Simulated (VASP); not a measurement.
# W in VASP: a series of runs

Runs on W. Level: PBEsol. Tasks: single point.

Everything below comes from runs of VASP 6.6.1. Logs are shortened: lines on timing, memory, paths and dates and some standing lists are left out, and cuts for length are marked.

## (1) The cell of the first run

It takes space group Im-3m (No. 229, cubic). Conventional cell: a = 3.244 Å, b = 3.244 Å, c = 3.244 Å, α = 90.00°, β = 90.00°, γ = 90.00°. Within 3.7 Å of W (site symmetry m-3m) lie 14 W at 2.81 to 3.24 Å.

## (2) Single point, PBEsol

INCAR

```
PREC = Accurate
ENCUT = 520
EDIFF = 1E-6
ISMEAR = 0
SIGMA = 0.1
LREAL = False
LASPH = True
NELM = 60
ALGO = Normal
ISIF = 2
LWAVE = False
LCHARG = False
GGA = PS
NBANDS = 13
```

KPOINTS

```
regular mesh
0
Gamma
  8 8 8
```

POSCAR

```
W
1.0
   -1.6222076645      1.6222076645      1.6222076645
    1.6222076645     -1.6222076645      1.6222076645
    1.6222076645      1.6222076645     -1.6222076645
W
1
Direct
    0.0000000000      0.0000000000      0.0000000000
```

Potentials or basis: VASP PAW PBE potentials, release 64 (W_sv).

Command:

```sh
$ cat potpaw_PBE.64/W_sv/POTCAR > POTCAR
$ mpirun -np 1 vasp_std > vasp.out
```

OUTCAR:

```text
PREC = Accurate
   ENCUT = 520
   EDIFF = 1E-6
   ISMEAR = 0
   LREAL = False
   LASPH = True
   NELM = 60
   ISIF = 2
   GGA = PS

 ion  position               nearest neighbor table
   1  0.000  0.000  0.000-

  LATTYP: Found a body centered cubic cell.
 ALAT       =     3.2444153290

  Lattice vectors:

 A1 = (  -1.6222076645,   1.6222076645,   1.6222076645)
 A2 = (   1.6222076645,  -1.6222076645,   1.6222076645)
 A3 = (   1.6222076645,   1.6222076645,  -1.6222076645)

Analysis of symmetry for initial positions (statically):
=====================================================================
 Subroutine PRICEL returns:
 Original cell was already a primitive cell.

 Routine SETGRP: Setting up the symmetry group for a
 body centered cubic supercell.

 Subroutine GETGRP returns: Found 48 space group operations
 (whereof 48 operations were pure point group operations)
 out of a pool of 48 trial point group operations.

The static configuration has the point symmetry O_h .

Analysis of symmetry for dynamics (positions and initial velocities):
=====================================================================
 Subroutine PRICEL returns:
 Original cell was already a primitive cell.

 Routine SETGRP: Setting up the symmetry group for a
 body centered cubic supercell.

 Subroutine GETGRP returns: Found 48 space group operations
 (whereof 48 operations were pure point group operations)
 out of a pool of 48 trial point group operations.

The dynamic configuration has the point symmetry O_h .

 Subroutine INISYM returns: Found 48 space group operations
 (whereof 48 operations are pure point group operations),
 and found     1 'primitive' translations

----------------------------------------------------------------------------------------

                                     Primitive cell

  volume of cell :      17.0757

  direct lattice vectors                    reciprocal lattice vectors
    -1.622207665  1.622207665  1.622207665     0.000000000  0.308221944  0.308221944
     1.622207665 -1.622207665  1.622207665     0.308221944  0.000000000  0.308221944
     1.622207665  1.622207665 -1.622207665     0.308221944  0.308221944  0.000000000

  length of vectors
     2.809746095  2.809746095  2.809746095     0.435891653  0.435891653  0.435891653

  position of ions in fractional coordinates (direct lattice)
     0.000000000  0.000000000  0.000000000

  ion indices of the primitive-cell ions
   primitive index   ion index
                 1           1

----------------------------------------------------------------------------------------

 KPOINTS: regular mesh

Automatic generation of k-mesh.
 Grid dimensions read from file:
 generate k-points for:    8    8    8

 Generating k-lattice:

  Cartesian coordinates                     Fractional coordinates (reciprocal lattice)
     0.000000000  0.038527743  0.038527743     0.125000000  0.000000000  0.000000000
     0.038527743  0.000000000  0.038527743     0.000000000  0.125000000  0.000000000
     0.038527743  0.038527743  0.000000000     0.000000000  0.000000000  0.125000000

  Length of vectors
     0.054486457  0.054486457  0.054486457

  Shift w.r.t. Gamma in fractional coordinates (k-lattice)
     0.000000000  0.000000000  0.000000000

 Subroutine IBZKPT returns following result:
 ===========================================

 Found     29 irreducible k-points:

 Following reciprocal coordinates:
            Coordinates               Weight
  0.000000  0.000000  0.000000      1.000000
  0.125000  0.000000  0.000000     12.000000
  0.250000  0.000000  0.000000     12.000000
  0.375000  0.000000  0.000000     12.000000
  0.500000  0.000000  0.000000      6.000000
  0.125000  0.125000  0.000000     24.000000
[... 16 lines left out ...]
 -0.250000  0.250000  0.250000      6.000000
 -0.375000  0.375000  0.250000     24.000000
 [... further k-points ...]
   k-points           NKPTS =     29   k-points in BZ     NKDIM =     29   number of bands    NBANDS=     13
   number of dos      NEDOS =    301   number of ions     NIONS =      1
   total plane-waves  NPLWV =  13824
   dimension x,y,z NGX =    24 NGY =   24 NGZ =   24
   dimension x,y,z NGXF=    48 NGYF=   48 NGZF=   48
   ions per type =               1
   NGX,Y,Z   is equivalent  to a cutoff of  14.20, 14.20, 14.20 a.u.
   NGXF,Y,Z  is equivalent  to a cutoff of  28.40, 28.40, 28.40 a.u.
 SYSTEM =  unknown system
   PREC   = accura    normal or accurate (medium, high low for compatibility)
   ISTART =      0    job   : 0-new  1-cont  2-samecut
   ICHARG =      2    charge: 1-file 2-atom 10-const
   ISPIN  =      1    spin polarized calculation?
   LNONCOLLINEAR =      F non collinear calculations
   LSORBIT =      F    spin-orbit coupling
   LASPH  =      T    aspherical Exc in radial PAW
   ENCUT  =  520.0 eV  38.22 Ry    6.18 a.u.   5.22  5.22  5.22*2*pi/ulx,y,z
   NELM   =     60;   NELMIN=  2; NELMDL= -5     # of ELM steps
   EDIFF  = 0.1E-05   stopping-criterion for ELM
   LREAL  =      F    real-space projection
   EDIFFG = 0.1E-04   stopping-criterion for IOM
   NSW    =      0    number of steps for IOM
   IBRION =     -1    ionic relax: 0-MD 1-quasi-New 2-CG
   NFREE  =      0    steps in history (QN), initial steepest desc. (CG)
   ISIF   =      2    stress and relaxation
   ISYM   =      2    0-nonsym 1-usesym 2-fastsym
   POTIM  = 0.5000    time-step for ionic-motion
   TEBEG  =    0.0;   TEEND  =   0.0 temperature during run
   PSTRESS=    0.0 pullay stress
   NELECT =      14.0000    total number of electrons
   NUPDOWN=      -1.0000    fix difference up-down
   EMIN   =  10.00;   EMAX   =-10.00  energy-range for DOS
   EFERMI =   0.00;   METHOD = LEGACY
   ISMEAR =     0;   SIGMA  =   0.10  broadening in eV -4-tet -1-fermi 0-gaus
   EFERMI_NEDOS =   21; number of points for ismear=-14 and -15
   IALGO  =     38    algorithm
   IMIX   =      4    mixing-type and parameters
     AMIX     =   0.40;   BMIX     =  1.00
     AMIX_MAG =   1.60;   BMIX_MAG =  1.00
  volume/ion in A,a.u.               =      17.08       115.23
  Fermi-wavevector in a.u.,A,eV,Ry     =   1.532232  2.895498 31.942853  2.347733
  Thomas-Fermi vector in A             =   2.639466
   LORBIT       =      0    0 simple, 1 ext, 2 COOP (PROOUT), +10 PAW based schemes
   GGA     = PS    functional components
   LHFCALC =     F    Hartree Fock is set to
   AEXX    =    0.0000 exact exchange contribution
   IVDW    =     0    specifies the selected vdW correction
   LEPSILON=     F    determine dielectric tensor
   LRPA    =     F    only Hartree local field effects (RPA)
 non-spin polarized calculation
 Gauss-broadening in eV      SIGMA  =   0.10
  energy-cutoff  :      520.00
  volume of cell :       17.08
 maximum number of plane-waves:       471
 NGX is ok and might be reduce to    24
   NGX = 11   NGY = 11   NGZ = 11

 number of electron      13.9999998 magnetization

 Free energy of the ion-electron system (eV)
  ---------------------------------------------------
  ext. energy  EPLUGINS =         0.00000000
  ---------------------------------------------------
  free energy    TOTEN  =       -13.70515553 eV

  energy without entropy =      -13.70515189  energy(sigma->0) =      -13.70515371

 E-fermi :  10.0470     XC(G=0): -13.3433

 val. band max:        9.7759922388   @ k =   0.1250   0.0000   0.0000
 cond. band min:      10.3238191510   @ k =  -0.2500   0.2500   0.1250
 fundamental gap:      0.5478269122
 Fermi energy:        10.0470091541

 k-point     1 :       0.0000    0.0000    0.0000
  band No.  band energies     occupation
      1     -64.0145      2.00000
      2     -27.6685      2.00000
      3     -27.6685      2.00000
      4     -27.6685      2.00000
      5       0.9965      2.00000
      6       9.1204      2.00000
      7       9.1204      2.00000
      8       9.1204      2.00000
      9      12.2905      0.00000
     10      12.2905      0.00000
     11      24.5969      0.00000
     12      24.5969      0.00000
     13      24.5969      0.00000

 k-point     2 :       0.1250    0.0000    0.0000
  band No.  band energies     occupation
      1     -64.0004      2.00000
      2     -27.8251      2.00000
      3     -27.7186      2.00000
      4     -27.6690      2.00000
      5       1.6684      2.00000
      6       8.7389      2.00000
      7       8.9905      2.00000
      8       9.7760      1.99987
      9      11.8182      0.00000
     10      12.3091      0.00000
     11      25.0598      0.00000
     12      25.7478      0.00000
     13      25.9415      0.00000

 k-point     3 :       0.2500    0.0000    0.0000
  band No.  band energies     occupation
      1     -63.9665      2.00000
      2     -28.1898      2.00000
      3     -27.8375      2.00000
      4     -27.6702      2.00000
      5       3.2745      2.00000
      6       7.9394      2.00000
      7       8.5289      2.00000
      8      11.6254      0.00000
      9      11.7235      0.00000
     10      12.4652      0.00000
     11      24.5992      0.00000
     12      25.7877      0.00000
     13      28.7982      0.00000

 k-point     4 :       0.3750    0.0000    0.0000
  band No.  band energies     occupation
      1     -63.9323      2.00000
      2     -28.5378      2.00000
      3     -27.9541      2.00000
      4     -27.6715      2.00000
      5       4.3342      2.00000
      6       7.2612      2.00000
      7       9.2689      2.00000
      8      12.1759      0.00000
      9      12.8133      0.00000
     10      14.1859      0.00000
     11      22.1287      0.00000
     12      22.5120      0.00000
     13      28.4547      0.00000

 k-point     5 :       0.5000    0.0000    0.0000
  band No.  band energies     occupation
      1     -63.9181      2.00000
      2     -28.6774      2.00000
      3     -28.0016      2.00000
      4     -27.6721      2.00000
      5       4.4135      2.00000
      6       7.0065      2.00000
      7      10.7022      0.00000
      8      12.1517      0.00000
      9      13.0378      0.00000
     10      15.7621      0.00000
     11      20.1401      0.00000
     12      21.5312      0.00000
     13      26.0567      0.00000

 k-point     6 :       0.1250    0.1250    0.0000
  band No.  band energies     occupation
      1     -63.9764      2.00000
      2     -28.0757      2.00000
      3     -27.7769      2.00000
      4     -27.7059      2.00000
      5       2.8561      2.00000
      6       8.3155      2.00000
      7       8.3838      2.00000
      8      11.1647      0.00000
      9      11.3760      0.00000
     10      12.5964      0.00000
     11      25.8906      0.00000
     12      25.9824      0.00000
     13      27.2870      0.00000

 k-point     7 :       0.2500    0.1250    0.0000
  band No.  band energies     occupation
      1     -63.9423      2.00000
      2     -28.3910      2.00000
      3     -27.9209      2.00000
      4     -27.7216      2.00000
      5       4.4441      2.00000
      6       7.5760      2.00000
      7       8.1587      2.00000
      8      11.6068      0.00000
      9      12.9034      0.00000
     10      13.6103      0.00000
     11      23.1702      0.00000
     12      24.7791      0.00000
     13      28.2390      0.00000
[... 193 lines left out ...]
 k-point    20 :      -0.3750    0.5000    0.1250
  band No.  band energies     occupation
      1     -63.8999      2.00000
      2     -28.5323      2.00000
      3     -28.1767      2.00000
      4     -27.8568      2.00000
      5       5.8475      2.00000
      6       7.4150      2.00000
      7       8.2626      2.00000
      8      11.1640      0.00000
      9      13.6705      0.00000
     10      16.7572      0.00000
     11      20.0858      0.00000
     12      23.8718      0.00000
     13      26.6147      0.00000

 k-point    21 :      -0.3750   -0.3750    0.1250
  band No.  band energies     occupation
      1     -63.8912      2.00000
      2     -28.4042      2.00000
      3     -28.4042      2.00000
      4     -27.8684      2.00000
      5       7.0399      2.00000
      6       7.0399      2.00000
      7       7.1542      2.00000
      8      12.8013      0.00000
      9      12.8013      0.00000
     10      18.2581      0.00000
     11      20.5814      0.00000
     12      20.5814      0.00000
     13      29.8723      0.00000

 k-point    22 :       0.2500    0.2500    0.2500
  band No.  band energies     occupation
      1     -63.9120      2.00000
      2     -28.1746      2.00000
      3     -28.1746      2.00000
      4     -28.1746      2.00000
      5       7.4525      2.00000
      6       7.4525      2.00000
      7       7.4525      2.00000
      8      13.1792      0.00000
      9      13.1792      0.00000
     10      16.1023      0.00000
     11      21.6526      0.00000
     12      21.6526      0.00000
     13      21.6526      0.00000

 k-point    23 :      -0.2500    0.2500    0.2500
  band No.  band energies     occupation
      1     -63.9242      2.00000
      2     -28.2067      2.00000
      3     -28.0194      2.00000
      4     -28.0194      2.00000
      5       5.1789      2.00000
      6       7.7439      2.00000
      7       9.7493      1.99997
      8       9.7493      1.99997
      9      11.4910      0.00000
     10      13.3251      0.00000
     11      24.1288      0.00000
     12      28.4235      0.00000
     13      28.4235      0.00000

 k-point    24 :      -0.3750    0.3750    0.2500
  band No.  band energies     occupation
      1     -63.8942      2.00000
      2     -28.4233      2.00000
      3     -28.1445      2.00000
      4     -28.0474      2.00000
      5       5.9807      2.00000
      6       6.7572      2.00000
      7       9.7597      1.99995
      8      10.4776      0.00000
      9      13.6210      0.00000
     10      14.1358      0.00000
     11      22.8908      0.00000
     12      25.2730      0.00000
     13      26.5860      0.00000

 [... further k-points ...]
[... 5 lines left out ...]
  --------------------------------------------------------------------------------------
  -------------------------------------------------------------------------------------
  Total       -2.3949759     -2.3949759     -2.3949759     -0.0000000      0.0000000     -0.0000000
  in kB     -224.7151687   -224.7151687   -224.7151687     -0.0000000      0.0000000     -0.0000000
  external PRESSURE =    -224.7151687 kB  Pullay stress =       0.0000000 kB

 VOLUME and BASIS-vectors are now :
 -----------------------------------------------------------------------------
  energy-cutoff  :      520.00
  volume of cell :       17.08
      direct lattice vectors                 reciprocal lattice vectors
    -1.622207665  1.622207665  1.622207665     0.000000000  0.308221944  0.308221944
     1.622207665 -1.622207665  1.622207665     0.308221944  0.000000000  0.308221944
     1.622207665  1.622207665 -1.622207665     0.308221944  0.308221944  0.000000000

 POSITION                                       TOTAL-FORCE (eV/Angst)
 -----------------------------------------------------------------------------------
      0.00000      0.00000      0.00000         0.000000      0.000000      0.000000
 -----------------------------------------------------------------------------------
    total drift:                                0.000000      0.000000      0.000000

  FREE ENERGIE OF THE ION-ELECTRON SYSTEM (eV)
  ---------------------------------------------------
  free  energy   TOTEN  =       -13.7051555277 eV

  energy  without entropy=      -13.7051518884  energy(sigma->0) =      -13.70515371
```

Wall time 4.6 s (1 thread of AMD EPYC 9R14 (Zen 4), shared host); peak memory 0.11 GiB.

Results:

```yaml
Free_energy: -13.7052 eV
Pressure: -22.5 GPa
Band_gap_on_the_k_mesh: zero (band 7 reaches 14.89 eV, above the bottom of band 8 at 9.12 eV)
```

Levels at points of the mesh, in eV from the Fermi level:
| k point | band 3 | band 4 | band 5 | band 6 | band 7 | band 8 | band 9 | band 10 | band 11 | band 12 |
| --- | --- | --- | --- | --- | --- | --- | --- | --- | --- | --- |
| (0.00, 0.00, 0.00) | -37.72 | -37.72 | -9.05 | -0.93 | -0.93 | -0.93 | 2.24 | 2.24 | 14.55 | 14.55 |
| (0.50, 0.00, 0.00) | -38.05 | -37.72 | -5.63 | -3.04 | 0.66 | 2.10 | 2.99 | 5.72 | 10.09 | 11.48 |
| (0.50, 0.50, 0.50) | -38.43 | -38.43 | -5.09 | -5.09 | 4.85 | 4.85 | 4.85 | 7.87 | 7.87 | 7.87 |

Caveat: the PAW data sets were made with another functional, which shifts forces and pressure a little; spin-orbit coupling is left out, which moves the levels of the heavy elements.

[end of part 1 of 2]
